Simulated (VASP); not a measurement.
# Sb3Pt (Fm-3m) in VASP: a series of runs

Runs on Sb3Pt. Level: PBE. Tasks: single point, relaxation of cell and atoms.

Everything below comes from runs of VASP 6.6.1. Logs are shortened: lines on timing, memory, paths and dates and some standing lists are left out, and cuts for length are marked.

## 1. The cell of the first run

Symmetry: Fm-3m, No. 225, cubic system. Conventional cell: a = 7.217 Å, b = 7.217 Å, c = 7.217 Å, α = 90.00°, β = 90.00°, γ = 90.00°. Within 4.1 Å of Sb (site symmetry -43m) lie 10 Sb at 3.13 to 3.61 Å and 4 Pt at 3.13 Å. Sb (site symmetry m-3m) has 8 Sb at 3.13 Å and 6 Pt at 3.61 Å within 4.1 Å. Within 4.1 Å of Pt (site symmetry m-3m) lie 14 Sb at 3.13 to 3.61 Å.

The cell was generated, and may not be a known phase.

## 2. Single point, PBE

Contents of INCAR:

```
PREC     = Accurate       # precision mode
ENCUT    = 500            # plane-wave cutoff, eV
EDIFF    = 1E-6           # SCF threshold, eV
ISMEAR   = 0              # smearing method
SIGMA    = 0.1            # smearing width, eV
LREAL    = False          # projectors in reciprocal space
LASPH    = True           # aspherical terms in the spheres
NELM     = 120            # most SCF steps
ALGO     = Normal         # electronic algorithm
ISIF     = 2              # what is computed and relaxed
LWAVE    = False          # write WAVECAR
LCHARG   = False          # write CHGCAR
GGA      = PE             # functional
NBANDS   = 20             # bands
GGA_COMPAT= False
```

Contents of KPOINTS:

```
regular mesh
0
Gamma
  4 4 4
```

Contents of POSCAR:

```
Sb3Pt
1.0
    0.0000000000      3.6086526645      3.6086526645
    3.6086526645      0.0000000000      3.6086526645
    3.6086526645      3.6086526645      0.0000000000
Sb Pt
3 1
Direct
    0.2500000000      0.2500000000      0.2500000000
    0.7500000000      0.7500000000      0.7500000000
    0.0000000000      0.0000000000      0.0000000000
    0.5000000000      0.5000000000      0.5000000000
```

Potentials or basis: VASP PAW PBE potentials, release 64 (Sb, Pt).

Launch:

```sh
$ cat potpaw_PBE.64/Sb/POTCAR potpaw_PBE.64/Pt/POTCAR > POTCAR
$ mpirun -np 1 vasp_std > vasp.out
```

OUTCAR:

```text
PREC = Accurate
   ENCUT = 500
   EDIFF = 1E-6
   ISMEAR = 0
   LREAL = False
   LASPH = True
   NELM = 120
   ISIF = 2
   GGA = PE

 ion  position               nearest neighbor table
   1  0.250  0.250  0.250-   3 3.13   4 3.13   3 3.13   3 3.13   3 3.13   4 3.13   4 3.13   4 3.13
                             2 3.61   2 3.61   2 3.61   2 3.61   2 3.61   2 3.61
   2  0.750  0.750  0.750-   3 3.13   4 3.13   4 3.13   4 3.13   4 3.13   3 3.13   3 3.13   3 3.13
                             1 3.61   1 3.61   1 3.61   1 3.61   1 3.61   1 3.61
   3  0.000  0.000  0.000-   1 3.13   2 3.13   2 3.13   2 3.13   2 3.13   1 3.13   1 3.13   1 3.13
                             4 3.61   4 3.61   4 3.61   4 3.61   4 3.61   4 3.61
   4  0.500  0.500  0.500-   1 3.13   2 3.13   1 3.13   1 3.13   1 3.13   2 3.13   2 3.13   2 3.13
                             3 3.61   3 3.61   3 3.61   3 3.61   3 3.61   3 3.61

  LATTYP: Found a face centered cubic cell.
 ALAT       =     7.2173053290

  Lattice vectors:

 A1 = (   0.0000000000,   3.6086526645,   3.6086526645)
 A2 = (   3.6086526645,   0.0000000000,   3.6086526645)
 A3 = (   3.6086526645,   3.6086526645,   0.0000000000)

Analysis of symmetry for initial positions (statically):
=====================================================================
 Subroutine PRICEL returns:
 Original cell was already a primitive cell.

 Routine SETGRP: Setting up the symmetry group for a
 face centered cubic supercell.

 Subroutine GETGRP returns: Found 48 space group operations
 (whereof 48 operations were pure point group operations)
 out of a pool of 48 trial point group operations.

The static configuration has the point symmetry O_h .

Analysis of symmetry for dynamics (positions and initial velocities):
=====================================================================
 Subroutine PRICEL returns:
 Original cell was already a primitive cell.

 Routine SETGRP: Setting up the symmetry group for a
 face centered cubic supercell.

 Subroutine GETGRP returns: Found 48 space group operations
 (whereof 48 operations were pure point group operations)
 out of a pool of 48 trial point group operations.

The dynamic configuration has the point symmetry O_h .

 Subroutine INISYM returns: Found 48 space group operations
 (whereof 48 operations are pure point group operations),
 and found     1 'primitive' translations

----------------------------------------------------------------------------------------

                                     Primitive cell

  volume of cell :      93.9864
[... 70 lines left out ...]
   ISPIN  =      1    spin polarized calculation?
   LNONCOLLINEAR =      F non collinear calculations
   LSORBIT =      F    spin-orbit coupling
   LASPH  =      T    aspherical Exc in radial PAW
   ENCUT  =  500.0 eV  36.75 Ry    6.06 a.u.   9.30  9.30  9.30*2*pi/ulx,y,z
   NELM   =    120;   NELMIN=  2; NELMDL= -5     # of ELM steps
   EDIFF  = 0.1E-05   stopping-criterion for ELM
   LREAL  =      F    real-space projection
[... 7 lines left out ...]
   TEBEG  =    0.0;   TEEND  =   0.0 temperature during run
   PSTRESS=    0.0 pullay stress
   NELECT =      25.0000    total number of electrons
   NUPDOWN=      -1.0000    fix difference up-down
   EMIN   =  10.00;   EMAX   =-10.00  energy-range for DOS
   EFERMI =   0.00;   METHOD = LEGACY
   ISMEAR =     0;   SIGMA  =   0.10  broadening in eV -4-tet -1-fermi 0-gaus
   EFERMI_NEDOS =   21; number of points for ismear=-14 and -15
   IALGO  =     38    algorithm
   IMIX   =      4    mixing-type and parameters
     AMIX     =   0.40;   BMIX     =  1.00
     AMIX_MAG =   1.60;   BMIX_MAG =  1.00
  volume/ion in A,a.u.               =      23.50       158.56
  Fermi-wavevector in a.u.,A,eV,Ry     =   1.052850  1.989598 15.081959  1.108493
  Thomas-Fermi vector in A             =   2.187949
   LORBIT       =      0    0 simple, 1 ext, 2 COOP (PROOUT), +10 PAW based schemes
   GGA     = PE    functional components
   LHFCALC =     F    Hartree Fock is set to
   AEXX    =    0.0000 exact exchange contribution
   IVDW    =     0    specifies the selected vdW correction
   LEPSILON=     F    determine dielectric tensor
   LRPA    =     F    only Hartree local field effects (RPA)
 non-spin polarized calculation
 Gauss-broadening in eV      SIGMA  =   0.10
  energy-cutoff  :      500.00
  volume of cell :       93.99
 maximum number of plane-waves:      2421
 NGX is ok and might be reduce to    40

 number of electron      25.0000001 magnetization

 Free energy of the ion-electron system (eV)
  ---------------------------------------------------
  ext. energy  EPLUGINS =         0.00000000
  ---------------------------------------------------
  free energy    TOTEN  =       -17.68562700 eV

  energy without entropy =      -17.67509552  energy(sigma->0) =      -17.68036126

 E-fermi :   9.2106     XC(G=0): -10.8677

 val. band max:        9.2042663317   @ k =   0.2500   0.2500   0.0000
 cond. band min:       9.2539813899   @ k =   0.0000   0.0000   0.0000
 fundamental gap:      0.0497150582
 Fermi energy:         9.2106371248

 k-point     1 :       0.0000    0.0000    0.0000
  band No.  band energies     occupation
      1      -3.8821      2.00000
      2       1.5491      2.00000
      3       3.1052      2.00000
      4       4.7385      2.00000
      5       4.7385      2.00000
      6       4.7385      2.00000
[... 173 lines left out ...]
     19      15.4275      0.00000
     20      15.4275      0.00000

------------------------ aborting loop because EDIFF is reached ----------------------------------------

  FORCE on cell =-STRESS in cart. coord.  units (eV):
  Direction    XX          YY          ZZ          XY          YZ          ZX
  --------------------------------------------------------------------------------------
  -------------------------------------------------------------------------------------
  Total       -0.1206378     -0.1206378     -0.1206378     -0.0000000     -0.0000000      0.0000000
  in kB       -2.0565008     -2.0565008     -2.0565008     -0.0000000     -0.0000000      0.0000000
  external PRESSURE =      -2.0565008 kB  Pullay stress =       0.0000000 kB

 VOLUME and BASIS-vectors are now :
 -----------------------------------------------------------------------------
  energy-cutoff  :      500.00
  volume of cell :       93.99
      direct lattice vectors                 reciprocal lattice vectors
     0.000000000  3.608652665  3.608652665    -0.138555867  0.138555867  0.138555867
     3.608652665  0.000000000  3.608652665     0.138555867 -0.138555867  0.138555867
     3.608652665  3.608652665  0.000000000     0.138555867  0.138555867 -0.138555867

 POSITION                                       TOTAL-FORCE (eV/Angst)
 -----------------------------------------------------------------------------------
      1.80433      1.80433      1.80433        -0.000000     -0.000000     -0.000000
      5.41298      5.41298      5.41298         0.000000      0.000000      0.000000
      0.00000      0.00000      0.00000        -0.000000      0.000000     -0.000000
      3.60865      3.60865      3.60865        -0.000000      0.000000     -0.000000
 -----------------------------------------------------------------------------------
    total drift:                               -0.000000     -0.000000      0.000000

  FREE ENERGIE OF THE ION-ELECTRON SYSTEM (eV)
  ---------------------------------------------------
  free  energy   TOTEN  =       -17.6856270015 eV

  energy  without entropy=      -17.6750955228  energy(sigma->0) =      -17.68036126
```

OSZICAR:

```text
N       E                     dE             d eps       ncg     rms          rms(c)
DAV:   1     0.119425378496E+03    0.11943E+03   -0.87923E+03   320   0.971E+02
DAV:   2    -0.114020648307E+02   -0.13083E+03   -0.12584E+03   388   0.188E+02
DAV:   3    -0.177844851461E+02   -0.63824E+01   -0.62213E+01   360   0.434E+01
DAV:   4    -0.178567058083E+02   -0.72221E-01   -0.72142E-01   356   0.519E+00
DAV:   5    -0.178574650656E+02   -0.75926E-03   -0.75919E-03   376   0.564E-01    0.545E+00
DAV:   6    -0.177457171638E+02    0.11175E+00   -0.50345E-01   340   0.443E+00    0.307E+00
DAV:   7    -0.177063574151E+02    0.39360E-01   -0.19661E-01   356   0.291E+00    0.197E+00
DAV:   8    -0.176855701782E+02    0.20787E-01   -0.96290E-02   348   0.197E+00    0.360E-01
DAV:   9    -0.176856278868E+02   -0.57709E-04   -0.17688E-03   340   0.250E-01    0.206E-01
DAV:  10    -0.176856315845E+02   -0.36976E-05   -0.41428E-04   368   0.125E-01    0.222E-02
DAV:  11    -0.176856271427E+02    0.44417E-05   -0.18416E-05   344   0.304E-02    0.603E-03
DAV:  12    -0.176856270015E+02    0.14123E-06   -0.85874E-07   220   0.630E-03
   1 F= -.17685627E+02 E0= -.17680361E+02  d E =-.105315E-01
```

stdout:

```text
POSCAR found type information on POSCAR SbPt
 POSCAR found :  2 types and       4 ions
 scaLAPACK will be used
 LDA part: xc-table for (Slater+PW92), standard interpolation
 POSCAR, INCAR and KPOINTS ok, starting setup
 FFT: planning ... GRIDC
 FFT: planning ... GRID_SOFT
 FFT: planning ... GRID
 WAVECAR not read
 entering main loop
```

Wall time 28 s (1 thread of Intel Xeon 8481C, shared host); peak memory 0.24 GiB.

Results:

| Property | Result |
| --- | --- |
| Free energy | -17.6856 eV |
| Pressure | -0.2 GPa |
| Band gap on the k mesh | zero (an odd number of electrons rules out a gap without spin polarisation) |

Levels at points of the mesh, in eV from the Fermi level:
```tsv
k point	band 8	band 9	band 10	band 11	band 12	band 13	band 14	band 15	band 16	band 17
(0.00, 0.00, 0.00)	-2.64	-2.62	-2.62	-2.62	0.04	0.04	0.04	0.49	0.49	0.49
(0.50, 0.00, 0.00)	-2.73	-2.36	-2.36	-1.50	-0.99	-0.99	0.65	1.49	3.58	3.58
(0.50, 0.50, 0.00)	-2.86	-2.46	-2.16	-1.66	1.08	1.98	1.98	2.23	2.75	2.75
```

Caveat: the k points lie up to 0.38 Å⁻¹ apart, too coarse for converged energies and pressures of a metal; spin-orbit coupling is left out, which moves the levels of the heavy elements; an odd number of electrons without spin polarisation forces a metal; a magnetic or distorted state may lie lower.

## 3. Relaxation of cell and atoms, PBE

This run uses another cell than the first one, of 26.49 Å³/atom.

Contents of INCAR:

```
SYSTEM = Sb3Pt
PREC     = Accurate       ! precision mode
ENCUT    = 500            ! plane-wave cutoff, eV
EDIFF    = 1E-7           ! SCF threshold, eV
ISMEAR   = 0              ! smearing method
SIGMA    = 0.1            ! smearing width, eV
LREAL    = .False.        ! projectors in reciprocal space
LASPH    = .True.         ! aspherical terms in the spheres
NELM     = 120            ! most SCF steps
ALGO     = Normal         ! electronic algorithm
ISIF     = 3              ! what is computed and relaxed
LWAVE    = .False.        ! write WAVECAR
LCHARG   = .False.        ! write CHGCAR
GGA      = PE             ! functional
IBRION   = 2              ! ionic algorithm
NSW      = 90             ! ionic steps
EDIFFG   = -0.04          ! ionic threshold
GGA_COMPAT= .False.      
NELMIN   = 4
```

Contents of KPOINTS:

```
Automatic mesh
0
Gamma
  4 4 4
  0 0 0
```

Contents of POSCAR:

```
Sb3Pt
1.0
    0.0000000000      3.7558488600      3.7558488600
    3.7558488600      0.0000000000      3.7558488600
    3.7558488600      3.7558488600      0.0000000000
Sb Pt
3 1
Direct
    0.2500000000      0.2500000000      0.2500000000
    0.7500000000      0.7500000000      0.7500000000
    0.0000000000      0.0000000000      0.0000000000
    0.5000000000      0.5000000000      0.5000000000
```

Potentials or basis: VASP PAW PBE potentials, release 64 (Sb, Pt).

Launch:

```sh
$ cat potpaw_PBE.64/Sb/POTCAR potpaw_PBE.64/Pt/POTCAR > POTCAR
$ mpirun -np 1 vasp_std > vasp.out
```

Wall time 73 s (1 thread of Intel Xeon (Emerald Rapids), shared host); peak memory 0.24 GiB.

Results (log left out):

| Quantity | Value |
| --- | --- |
| Free energy | -17.6876 eV |
| Relaxed volume | 23.45 Å³/atom |
| Relaxed cell | a = 5.100 Å, b = 5.100 Å, c = 5.100 Å, α = 60.00°, β = 60.00°, γ = 60.00° |
| Space group after relaxing (to 0.1 Å) | Fm-3m (No. 225) |
| Energy gained by relaxing | 83.7 meV/atom |
| Ionic steps | 3 |
| Pressure after relaxing | -0.1 GPa |
| Band gap on the k mesh | zero (an odd number of electrons rules out a gap without spin polarisation) |

The path:
```csv
step,energy change (eV),largest force (eV/Å),pressure (GPa),volume (Å³)
1,0.0000,0.0000,-7.78,105.96
2,-0.2053,0.0000,7.01,87.43
3,-0.3347,0.0000,-0.05,93.80
```

Final structure:
```cif
data_structure
_symmetry_space_group_name_H-M 'P 1'
_symmetry_Int_Tables_number 1
_cell_length_a 5.1000
_cell_length_b 5.1000
_cell_length_c 5.1000
_cell_angle_alpha 60.000
_cell_angle_beta 60.000
_cell_angle_gamma 60.000
_cell_volume 93.80
loop_
_atom_site_label
_atom_site_type_symbol
_atom_site_fract_x
_atom_site_fract_y
_atom_site_fract_z
_atom_site_occupancy
Sb1 Sb 0.25000 0.25000 0.25000 1
Sb2 Sb 0.75000 0.75000 0.75000 1
Sb3 Sb 0.00000 0.00000 0.00000 1
Pt1 Pt 0.50000 0.50000 0.50000 1
```

Levels at points of the mesh, in eV from the Fermi level:
```csv
k point,band 10,band 11,band 12,band 13,band 14,band 15
"(0.00, 0.00, 0.00)",-2.63,-2.63,0.04,0.04,0.04,0.49
"(0.50, 0.00, 0.00)",-2.36,-1.50,-0.99,-0.99,0.66,1.49
"(0.50, 0.50, 0.00)",-2.17,-1.67,1.08,1.98,1.98,2.23
```

Caveat: the k points lie up to 0.38 Å⁻¹ apart in the final cell, too coarse for converged energies and pressures of a metal; spin-orbit coupling is left out, which moves the levels of the heavy elements; an odd number of electrons without spin polarisation forces a metal; a magnetic or distorted state may lie lower.

The gap in the log of VASP goes by the Fermi energy; the results here count the filled bands.